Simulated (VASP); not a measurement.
# SnSeS in VASP: a series of runs

Runs on SnSeS. Level: PBE+D3(BJ). Tasks: single point, relaxation of the atoms.

All numbers are computed with VASP 6.6.1; they aren't measurements. Logs are shortened: lines on timing, memory, paths and dates and some standing lists are left out, and cuts for length are marked.

### Step 1. The cell of the first run

The cell holds a slab with vacuum, 3 atoms: a = 3.744 Å, b = 3.744 Å, c = 20.903 Å, α = 90.00°, β = 90.00°, γ = 120.00°.

### Step 2. Single point, PBE+D3(BJ)

Contents of INCAR:

```
PREC = Accurate
ENCUT = 400
EDIFF = 1E-6
ISMEAR = 0
SIGMA = 0.05
LREAL = False
LASPH = True
NELM = 120
ALGO = Normal
ISIF = 2
LWAVE = False
LCHARG = False
LDIPOL = True
IDIPOL = 3
DIPOL = 0.5 0.5 0.500
GGA = PE
IVDW = 12
NBANDS = 20
GGA_COMPAT = False
NELMDL = -8
```

Contents of KPOINTS:

```
Automatic mesh
0
Gamma
  12 12 1
```

Contents of POSCAR:

```
SnSeS
1.0
    3.7443705272      0.0000000000      0.0000000000
   -1.8721852636      3.2427199977      0.0000000000
    0.0000000000      0.0000000000     20.9034193151
Sn S Se
1 1 1
Direct
    0.0000000000      0.0000000000      0.5025067142
    0.3333333333      0.6666666667      0.5725452728
    0.6666666667      0.3333333333      0.4249480130
```

Potentials or basis: VASP PAW PBE potentials, release 64 (Sn_d, S, Se).

The run is started by

```bash
$ cat potpaw_PBE.64/Sn_d/POTCAR potpaw_PBE.64/S/POTCAR potpaw_PBE.64/Se/POTCAR > POTCAR
$ mpirun -np 1 vasp_std > vasp.out
```

OUTCAR:

```text
PREC = Accurate
   ENCUT = 400
   EDIFF = 1E-6
   ISMEAR = 0
   LREAL = False
   LASPH = True
   NELM = 120
   ISIF = 2
   GGA = PE
   IVDW = 12
   NELMDL = -8
 IVDW          = 12

 ion  position               nearest neighbor table
   1  0.000  0.000  0.503-   2 2.61   2 2.61   2 2.61   3 2.70   3 2.70   3 2.70
   2  0.333  0.667  0.573-   1 2.61   1 2.61   1 2.61
   3  0.667  0.333  0.425-   1 2.70   1 2.70   1 2.70

  LATTYP: Found a hexagonal cell.
 ALAT       =     3.7443705272
 C/A-ratio  =     5.5826257480

  Lattice vectors:

 A1 = (   3.7443705272,   0.0000000000,   0.0000000000)
 A2 = (  -1.8721852636,   3.2427199977,   0.0000000000)
 A3 = (   0.0000000000,   0.0000000000,  20.9034193151)

Analysis of symmetry for initial positions (statically):
=====================================================================
 Subroutine PRICEL returns:
 Original cell was already a primitive cell.

 Routine SETGRP: Setting up the symmetry group for a
 hexagonal supercell.

 Subroutine GETGRP returns: Found  6 space group operations
 (whereof  6 operations were pure point group operations)
 out of a pool of 24 trial point group operations.

The static configuration has the point symmetry C_3v.

Analysis of symmetry for dynamics (positions and initial velocities):
=====================================================================
 Subroutine PRICEL returns:
 Original cell was already a primitive cell.

 Routine SETGRP: Setting up the symmetry group for a
 hexagonal supercell.

 Subroutine GETGRP returns: Found  6 space group operations
 (whereof  6 operations were pure point group operations)
 out of a pool of 24 trial point group operations.

The dynamic configuration has the point symmetry C_3v.

 Subroutine INISYM returns: Found  6 space group operations
 (whereof  6 operations are pure point group operations),
 and found     1 'primitive' translations

----------------------------------------------------------------------------------------

                                     Primitive cell

  volume of cell :     253.8082

  direct lattice vectors                    reciprocal lattice vectors
     3.744370527  0.000000000  0.000000000     0.267067587  0.154191543  0.000000000
    -1.872185264  3.242719998  0.000000000     0.000000000  0.308383086  0.000000000
     0.000000000  0.000000000 20.903419315     0.000000000  0.000000000  0.047839063

  length of vectors
     3.744370527  3.744370527 20.903419315     0.308383086  0.308383086  0.047839063

  position of ions in fractional coordinates (direct lattice)
     0.000000000  0.000000000  0.502506714
     0.333333333  0.666666667  0.572545273
     0.666666667  0.333333333  0.424948013

  ion indices of the primitive-cell ions
   primitive index   ion index
                 1           1
                 2           2
                 3           3

----------------------------------------------------------------------------------------

 KPOINTS: Automatic mesh

Automatic generation of k-mesh.
 Grid dimensions read from file:
 generate k-points for:   12   12    1

 Generating k-lattice:

  Cartesian coordinates                     Fractional coordinates (reciprocal lattice)
     0.022255632  0.012849295  0.000000000     0.083333333  0.000000000  0.000000000
     0.000000000  0.025698591  0.000000000     0.000000000  0.083333333  0.000000000
     0.000000000  0.000000000  0.047839063     0.000000000  0.000000000  1.000000000

  Length of vectors
     0.025698591  0.025698591  0.047839063

  Shift w.r.t. Gamma in fractional coordinates (k-lattice)
     0.000000000  0.000000000  0.000000000

 Subroutine IBZKPT returns following result:
 ===========================================

 Found     19 irreducible k-points:

 Following reciprocal coordinates:
            Coordinates               Weight
  0.000000  0.000000  0.000000      1.000000
  0.083333  0.000000  0.000000      6.000000
  0.166667  0.000000  0.000000      6.000000
  0.250000  0.000000  0.000000      6.000000
  0.333333  0.000000  0.000000      6.000000
  0.416667  0.000000  0.000000      6.000000
[... 11 lines left out ...]
  0.333333  0.250000  0.000000     12.000000
  0.333333  0.333333  0.000000      2.000000
   k-points           NKPTS =     19   k-points in BZ     NKDIM =     19   number of bands    NBANDS=     20
   number of dos      NEDOS =    301   number of ions     NIONS =      3
   total plane-waves  NPLWV =  80640
   dimension x,y,z NGX =    24 NGY =   24 NGZ =  140
   dimension x,y,z NGXF=    48 NGYF=   48 NGZF=  280
   ions per type =               1   1   1
   NGX,Y,Z   is equivalent  to a cutoff of  10.66, 10.66, 11.13 a.u.
   NGXF,Y,Z  is equivalent  to a cutoff of  21.31, 21.31, 22.27 a.u.
 SYSTEM =  unknown system
   PREC   = accura    normal or accurate (medium, high low for compatibility)
   ISTART =      0    job   : 0-new  1-cont  2-samecut
   ICHARG =      2    charge: 1-file 2-atom 10-const
   ISPIN  =      1    spin polarized calculation?
   LNONCOLLINEAR =      F non collinear calculations
   LSORBIT =      F    spin-orbit coupling
   LASPH  =      T    aspherical Exc in radial PAW
   ENCUT  =  400.0 eV  29.40 Ry    5.42 a.u.   6.11  6.11 34.09*2*pi/ulx,y,z
   NELM   =    120;   NELMIN=  2; NELMDL= -8     # of ELM steps
   EDIFF  = 0.1E-05   stopping-criterion for ELM
   LREAL  =      F    real-space projection
   EDIFFG = 0.1E-04   stopping-criterion for IOM
   NSW    =      0    number of steps for IOM
   IBRION =     -1    ionic relax: 0-MD 1-quasi-New 2-CG
   NFREE  =      0    steps in history (QN), initial steepest desc. (CG)
   ISIF   =      2    stress and relaxation
   ISYM   =      2    0-nonsym 1-usesym 2-fastsym
   POTIM  = 0.5000    time-step for ionic-motion
   TEBEG  =    0.0;   TEEND  =   0.0 temperature during run
   PSTRESS=    0.0 pullay stress
   NELECT =      26.0000    total number of electrons
   NUPDOWN=      -1.0000    fix difference up-down
   EMIN   =  10.00;   EMAX   =-10.00  energy-range for DOS
   EFERMI =   0.00;   METHOD = LEGACY
   ISMEAR =     0;   SIGMA  =   0.05  broadening in eV -4-tet -1-fermi 0-gaus
   EFERMI_NEDOS =   21; number of points for ismear=-14 and -15
   IALGO  =     38    algorithm
   IMIX   =      4    mixing-type and parameters
     AMIX     =   0.40;   BMIX     =  1.00
     AMIX_MAG =   1.60;   BMIX_MAG =  1.00
  volume/ion in A,a.u.               =      84.60       570.93
  Fermi-wavevector in a.u.,A,eV,Ry     =   0.766003  1.447537  7.983373  0.586761
  Thomas-Fermi vector in A             =   1.866248
   LORBIT       =      0    0 simple, 1 ext, 2 COOP (PROOUT), +10 PAW based schemes
   GGA     = PE    functional components
   LHFCALC =     F    Hartree Fock is set to
   AEXX    =    0.0000 exact exchange contribution
   IVDW    =    12    specifies the selected vdW correction
   LEPSILON=     F    determine dielectric tensor
   LRPA    =     F    only Hartree local field effects (RPA)
 non-spin polarized calculation
 Gauss-broadening in eV      SIGMA  =   0.05
  energy-cutoff  :      400.00
  volume of cell :      253.81
 maximum number of plane-waves:      4646
   NGX = 13   NGY = 13   NGZ = 69

 number of electron      26.0000013 magnetization

 dipolmoment           0.000000      0.000000      0.021081 electrons x Angstroem

 Free energy of the ion-electron system (eV)
  ---------------------------------------------------
  ext. energy  EPLUGINS =         0.00000000
  ---------------------------------------------------
  free energy    TOTEN  =       -12.48895712 eV

  energy without entropy =      -12.48895712  energy(sigma->0) =      -12.48895712

 E-fermi :  -2.8878     XC(G=0):  -3.2390

 val. band max:       -3.0952843829   @ k =   0.0000   0.0000   0.0000
 cond. band min:      -2.1719972854   @ k =   0.5000   0.0000   0.0000
 fundamental gap:      0.9232870975
 Fermi energy:        -2.8878398589

 k-point     1 :       0.0000    0.0000    0.0000
  band No.  band energies     occupation
      1     -24.2863      2.00000
      2     -24.2863      2.00000
      3     -24.2475      2.00000
      4     -24.2306      2.00000
      5     -24.2306      2.00000
      6     -16.7539      2.00000
[... 12 lines left out ...]
     19       2.8178      0.00000
     20       3.3602      0.00000

 k-point     2 :       0.0833    0.0000    0.0000
  band No.  band energies     occupation
      1     -24.2894      2.00000
      2     -24.2830      2.00000
      3     -24.2452      2.00000
      4     -24.2329      2.00000
      5     -24.2305      2.00000
      6     -16.6826      2.00000
[... 12 lines left out ...]
     19       2.9246      0.00000
     20       3.4964      0.00000

 k-point     3 :       0.1667    0.0000    0.0000
  band No.  band energies     occupation
      1     -24.2989      2.00000
      2     -24.2746      2.00000
      3     -24.2414      2.00000
      4     -24.2356      2.00000
      5     -24.2296      2.00000
      6     -16.4732      2.00000
[... 12 lines left out ...]
     19       3.2466      0.00000
     20       3.8440      0.00000

 k-point     4 :       0.2500    0.0000    0.0000
  band No.  band energies     occupation
      1     -24.3133      2.00000
      2     -24.2657      2.00000
      3     -24.2475      2.00000
      4     -24.2264      2.00000
      5     -24.2256      2.00000
      6     -16.1421      2.00000
[... 12 lines left out ...]
     19       3.7358      0.00000
     20       3.9818      0.00000

 k-point     5 :       0.3333    0.0000    0.0000
  band No.  band energies     occupation
      1     -24.3287      2.00000
      2     -24.2606      2.00000
      3     -24.2540      2.00000
      4     -24.2178      2.00000
      5     -24.2158      2.00000
      6     -15.7269      2.00000
[... 12 lines left out ...]
     19       3.9908      0.00000
     20       4.4913      0.00000

 k-point     6 :       0.4167    0.0000    0.0000
  band No.  band energies     occupation
      1     -24.3404      2.00000
      2     -24.2590      2.00000
      3     -24.2584      2.00000
      4     -24.2099      2.00000
      5     -24.2079      2.00000
      6     -15.3094      2.00000
[... 12 lines left out ...]
     19       4.7412      0.00000
     20       5.2768      0.00000

 k-point     7 :       0.5000    0.0000    0.0000
  band No.  band energies     occupation
      1     -24.3447      2.00000
      2     -24.2600      2.00000
      3     -24.2588      2.00000
      4     -24.2066      2.00000
      5     -24.2051      2.00000
      6     -15.0888      2.00000
[... 12 lines left out ...]
     19       5.6278      0.00000
     20       5.7661      0.00000
[... 162 lines left out ...]
 k-point    15 :       0.3333    0.1667    0.0000
  band No.  band energies     occupation
      1     -24.3279      2.00000
      2     -24.2720      2.00000
      3     -24.2502      2.00000
      4     -24.2202      2.00000
      5     -24.2055      2.00000
      6     -15.1633      2.00000
[... 12 lines left out ...]
     19       5.0090      0.00000
     20       5.5120      0.00000

 k-point    16 :       0.4167    0.1667    0.0000
  band No.  band energies     occupation
      1     -24.3304      2.00000
      2     -24.2726      2.00000
      3     -24.2511      2.00000
      4     -24.2148      2.00000
      5     -24.2067      2.00000
      6     -14.9519      2.00000
[... 12 lines left out ...]
     19       5.7618      0.00000
     20       5.8993      0.00000

 k-point    17 :       0.2500    0.2500    0.0000
  band No.  band energies     occupation
      1     -24.3198      2.00000
      2     -24.2789      2.00000
      3     -24.2441      2.00000
      4     -24.2277      2.00000
      5     -24.2055      2.00000
      6     -15.1842      2.00000
[... 12 lines left out ...]
     19       4.5738      0.00000
     20       5.0805      0.00000

 k-point    18 :       0.3333    0.2500    0.0000
  band No.  band energies     occupation
      1     -24.3169      2.00000
      2     -24.2857      2.00000
      3     -24.2417      2.00000
      4     -24.2239      2.00000
      5     -24.2075      2.00000
      6     -14.8720      2.00000
[... 12 lines left out ...]
     19       5.4230      0.00000
     20       5.7604      0.00000

 k-point    19 :       0.3333    0.3333    0.0000
  band No.  band energies     occupation
      1     -24.3033      2.00000
      2     -24.3001      2.00000
      3     -24.2318      2.00000
      4     -24.2312      2.00000
      5     -24.2093      2.00000
      6     -14.6800      2.00000
[... 12 lines left out ...]
     19       5.4574      0.00000
     20       5.8476      0.00000

------------------------ aborting loop because EDIFF is reached ----------------------------------------

 vacuum level on the upper side and lower side of the slab       (xc-potential included)        -0.038        -0.355

 Edisp (eV)   -0.72762

 E8    (eV) :    -0.3297

  FORCE on cell =-STRESS in cart. coord.  units (eV):
  Direction    XX          YY          ZZ          XY          YZ          ZX
  --------------------------------------------------------------------------------------
  -------------------------------------------------------------------------------------
  Total      -0.01678    -0.01678    -0.02530     0.00000     0.00000     0.00000
  in kB      -0.10590    -0.10590    -0.15973     0.00000     0.00000     0.00000
  external pressure =       -0.12 kB  Pullay stress =        0.00 kB

 VOLUME and BASIS-vectors are now :
 -----------------------------------------------------------------------------
  energy-cutoff  :      400.00
  volume of cell :      253.81
      direct lattice vectors                 reciprocal lattice vectors
     3.744370527  0.000000000  0.000000000     0.267067587  0.154191543  0.000000000
    -1.872185264  3.242719998  0.000000000     0.000000000  0.308383086  0.000000000
     0.000000000  0.000000000 20.903419315     0.000000000  0.000000000  0.047839063

 POSITION                                       TOTAL-FORCE (eV/Angst)
 -----------------------------------------------------------------------------------
      0.00000      0.00000     10.50411         0.000000      0.000000      0.013106
     -0.00000      2.16181     11.96815        -0.000000      0.000000     -0.004381
      1.87219      1.08091      8.88287         0.000000     -0.000000     -0.008726
 -----------------------------------------------------------------------------------
    total drift:                               -0.000000     -0.000000     -0.001908

  FREE ENERGIE OF THE ION-ELECTRON SYSTEM (eV)
  ---------------------------------------------------
  free  energy   TOTEN  =       -13.2165743895 eV

  energy  without entropy=      -13.2165743895  energy(sigma->0) =      -13.21657439

 vacuum level on the upper side and lower side of the slab         3.027         2.709
```

Wall time 86 s (1 thread of Intel Xeon (Emerald Rapids), shared host); peak memory 0.31 GiB.

What came out:

```
Free energy                : -13.2166 eV
Largest force              : 0.013 eV/Å
Band gap on the k mesh     : 0.92 eV (least direct gap 1.38 eV)
Dispersion energy per atom : -0.243 eV
```

Forces on the atoms (eV/Å):
```
Sn   0.000  0.000  0.013
S    0.000  0.000 -0.004
Se   0.000  0.000 -0.009
```

Caveat: spin-orbit coupling is left out, which moves the levels of the heavy elements.

[end of part 1 of 2]
